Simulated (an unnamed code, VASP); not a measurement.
# GaRe2Sb3: VASP beside the unnamed code

```
Ga Re Sb
1.0
     4.63863    0.00000    0.00000
    -2.31932    4.01717    0.00000
     0.00000    0.00000    8.18231
Ga Re Sb
1 2 3
Direct
  0.00000 0.00000 0.00000
  0.33333 0.66667 0.50000
  0.66667 0.33333 0.50000
  0.33333 0.66667 0.00000
  0.66667 0.33333 0.00000
  0.00000 0.00000 0.50000
```

Alike in both runs: task relaxation of cell and atoms; functional PBE; k mesh 6 × 6 × 2; occupations gaussian, width 0.1 eV; no spin polarisation.

|  | VASP | unnamed code |
| --- | --- | --- |
| version | VASP 6.6.1 | unnamed code |
| potentials or method | VASP PAW PBE potentials, release 64 (Ga_d, Re, Sb), cutoff 600 eV | scalar-relativistic, plane waves, PAW |
| valence electrons in the cell | 42 | 88 |

VASP gave:

- gap on the k mesh at the Fermi level, each at its own relaxed structure (eV): none
- relaxed volume (Å³/atom): 20.78
- relaxed length of the cell vector where the two differ most in proportion (Å): 5.797

Estimate the unnamed code's values.

gap on the k mesh at the Fermi level, each at its own relaxed structure (eV): none; relaxed volume (Å³/atom): 20.80; relaxed length of the cell vector where the two differ most in proportion (Å): 5.806.

A gap of «none» marks a metal or a gap that the smearing closes. VASP's potentials hold 42 valence electrons a cell and the unnamed code's 88, so a difference there can come from the potentials and not from the codes.

The k mesh is coarse, so the values compare programs but aren't converged. Spin-orbit coupling is off throughout. Noted on VASP's run: the volume moved by over 15 %.

Time and hardware:

|  | VASP | unnamed code |
| --- | --- | --- |
| wall time | not given | 115 s |
| run on | 1 core | 1 thread |
| processor | virtual AMD Turin | Intel Xeon Platinum 8259CL (Skylake/Cascade Lake) |
| launch command | `mpirun -np 1 vasp_std > vasp.out` | `dft run input.yaml --threads 1 --pin off --max-ram 2560MiB --backend cpu --events-out ev --progress --plain --runs-dir out` |

Each run was timed once on a host shared with other jobs, which can slow it. The unnamed code's time covers its whole relaxation, of 11 steps. The unnamed code was a development build. These times show the scale of the cost.
